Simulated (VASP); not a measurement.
Runs of VASP 6.6.1 on Hg. The structure is that of space group Fm-3m (No. 225), or close to it. The cells are those of the table. 

| level | potentials or basis | U | cell | k mesh | smearing | gap on the mesh (eV) | pressure (GPa) |
| --- | --- | --- | --- | --- | --- | --- | --- |
| LDA | VASP PAW LDA potentials, release 64 (Hg) | - | a = 3.331 Å, angles 60.0°, 1 atom | 8 × 8 × 8 | gaussian 0.1 eV | none | (b) |
| PBE+U | VASP PAW PBE potentials, release 64 (Hg) | Hg d U = 0.81 eV | a = 3.383 Å, angles 60.0°, 1 atom | 4 × 4 × 4 | gaussian 0.1 eV | none | -0.6 |
| PBE | VASP PAW PBE potentials, release 64 (Hg) | - | a = 3.383 Å, angles 60.0°, 1 atom | 6 × 6 × 6 | gaussian 0.1 eV | none | 1.5 |
| revPBE | VASP PAW PBE potentials, release 64 (Hg) | - | a = 3.383 Å, angles 60.0°, 1 atom | 8 × 8 × 8 | methfessel-paxton 0.031 eV | none | 3.7 |
| PBE | VASP PAW PBE potentials, release 64 (Hg) | - | a = 3.383 Å, angles 60.0°, 1 atom | 2 × 2 × 2 | gaussian 0.1 eV | none | (a) |

Alike in all rows: task single point; no spin polarisation; cutoff (eV) 500.

**Question.** Estimate the missing entries.

**Answer.** (a) 6.9; (b) -3.9.

Caveats: some runs use coarse meshes; spin-orbit coupling is left out, which moves the levels of the heavy elements; the cell stands under tension (at least some runs); U without spin polarisation on a metal has little footing (at least some runs); the U is typed as a test and isn't derived for this compound (at least some runs); the cell stands under pressure (at least some runs); the PAW data sets were made with another functional, which shifts forces and pressure a little (at least some runs).

A k mesh can miss the band edges, and the runs leave out spin-orbit coupling on Hg.

A gap of «none» marks levels without a gap at the run's occupations.

Wall time of the runs: LDA single point, 5.9 s; PBE+U single point, 5.9 s; PBE single point (2 runs), 4 to 9.2 s each; revPBE single point, 12 s. They ran on one MPI rank of Intel Xeon Platinum 8259CL (Skylake/Cascade Lake). Launch command: `mpirun -np 1 vasp_std > vasp.out`. This isn't a like-for-like benchmark. The hosts were shared with other jobs.
